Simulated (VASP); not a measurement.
S:

```
S
1.0
     2.40776    0.00000    0.00000
     0.00000    2.40776    0.00000
     0.00000    0.00000    2.40776
S
1
Direct
  0.00000 0.00000 0.00000
```

This isn't the form of S at room conditions, which is orthorhombic, of S8 rings.

```yaml
Program: VASP 6.6.1
Task: relaxation of cell and atoms
Functional: r2SCAN
Potentials_or_basis: VASP PAW PBE potentials, release 64 (S)
Cutoff: 550 eV
k_mesh: 8 × 8 × 8
Occupations: gaussian, width 0.1 eV
Spin: no spin polarisation
```

At the start: pressure 26.6 GPa; volume 13.96 Å³/atom.

How do energy, volume and symmetry change on relaxing?

Over 3 steps the energy falls by 234.3 meV/atom and the volume is 17.22 Å³/atom (+23.3 %); space group Pm-3m (No. 221, to 0.1 Å) before and after.

The path:
```
step  energy change (eV)  largest force (eV/Å)  pressure (GPa)  volume (Å³)
   1              0.0000                0.0000           26.62        13.96
   2             -0.1800                0.0000           -7.94        19.19
   3             -0.2343                0.0000           -0.13        17.22
```

Final structure:
```cif
data_structure
_symmetry_space_group_name_H-M 'P 1'
_symmetry_Int_Tables_number 1
_cell_length_a 2.5821
_cell_length_b 2.5821
_cell_length_c 2.5821
_cell_angle_alpha 90.000
_cell_angle_beta 90.000
_cell_angle_gamma 90.000
_cell_volume 17.22
loop_
_atom_site_label
_atom_site_type_symbol
_atom_site_fract_x
_atom_site_fract_y
_atom_site_fract_z
_atom_site_occupancy
S1 S 0.00000 0.00000 0.00000 1
```

Caveat: the volume moved by over 15 % at a fixed basis, so the end points are rough; the PAW data sets were made with another functional, which shifts forces and pressure a little.

The r2SCAN cell relaxation behind this took 39 s of wall time on one MPI rank of Intel Xeon 8481C. Launch command: `mpirun -np 1 vasp_std > vasp.out`. The host was shared with other jobs, which can slow a run.
